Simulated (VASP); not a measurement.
Ga2S3: single point with r2SCAN

Crystal: Ga2S3.

```xyz
10
Lattice="5.7377 -3.2920 0.0184 5.7377 3.2920 0.0184 -3.7345 0.0000 6.1539" Properties=species:S:1:pos:R:3 pbc="T T T"
Ga    5.7404   -0.6406    0.8124
Ga    3.8731    0.6406    3.8893
Ga    1.8774   -0.4171    0.7254
Ga    0.0101    0.4171    3.8023
S     2.1177   -2.6596    6.0706
S     3.9850    2.6596    2.9937
S     2.0128   -0.5079    3.0630
S     0.1455    0.5079    6.1399
S     7.5918    0.6166    0.0749
S     5.7245   -0.6166    3.1518
```

```yaml
Program: VASP 6.6.1
Task: single point
Functional: r2SCAN
Potentials_or_basis: VASP PAW PBE potentials, release 64 (Ga_d, S)
Cutoff: 550 eV
k_mesh: 6 × 6 × 4
Occupations: fermi-dirac, width 0.02 eV
Spin: no spin polarisation
```

```yaml
Pressure: -2.0 GPa
Largest_force: 0.012 eV/Å
Band_gap_on_the_k_mesh: 2.17 eV
```

Forces on the atoms (eV/Å):
```
Ga  -0.002 -0.007 -0.006
Ga  -0.002  0.007 -0.006
Ga  -0.008  0.001 -0.009
Ga  -0.008 -0.001 -0.009
S    0.000  0.002  0.001
S    0.000 -0.002  0.001
S    0.002 -0.008  0.008
S    0.002  0.008  0.008
S    0.007 -0.004  0.005
S    0.007  0.004  0.005
```

Stress tensor (GPa, compression positive):
```
-1.60  0.00  0.24
 0.00 -1.80  0.00
 0.24  0.00 -2.65
```

Levels at points of the mesh, in eV from the valence-band top:
```tsv
k point	band 41	band 42	band 43	band 44	band 45	band 46	band 47	band 48
(0.00, 0.00, 0.00)	-0.98	-0.68	-0.50	0.00	2.17	2.95	3.37	3.66
(0.50, 0.00, 0.00)	-1.31	-1.17	-1.00	-0.08	2.86	3.06	3.55	3.73
(0.50, 0.50, 0.00)	-1.63	-1.32	-1.13	-0.14	3.21	3.49	3.54	3.74
(0.00, 0.00, 0.50)	-1.07	-1.07	-0.52	-0.52	3.40	3.40	4.34	4.34
(0.50, 0.00, 0.50)	-1.44	-1.01	-0.71	-0.49	3.14	3.43	3.84	3.91
(0.50, 0.50, 0.50)	-1.27	-1.27	-0.46	-0.46	2.96	2.96	3.76	3.76
```

Run time: 2.2 h on 1 thread of Intel Xeon 8259CL (shared host), peak memory 0.74 GiB.

Caveat: the PAW data sets were made with another functional, which shifts forces and pressure a little. r2SCAN opens gaps a little over a GGA but as a rule still falls short of measured ones.
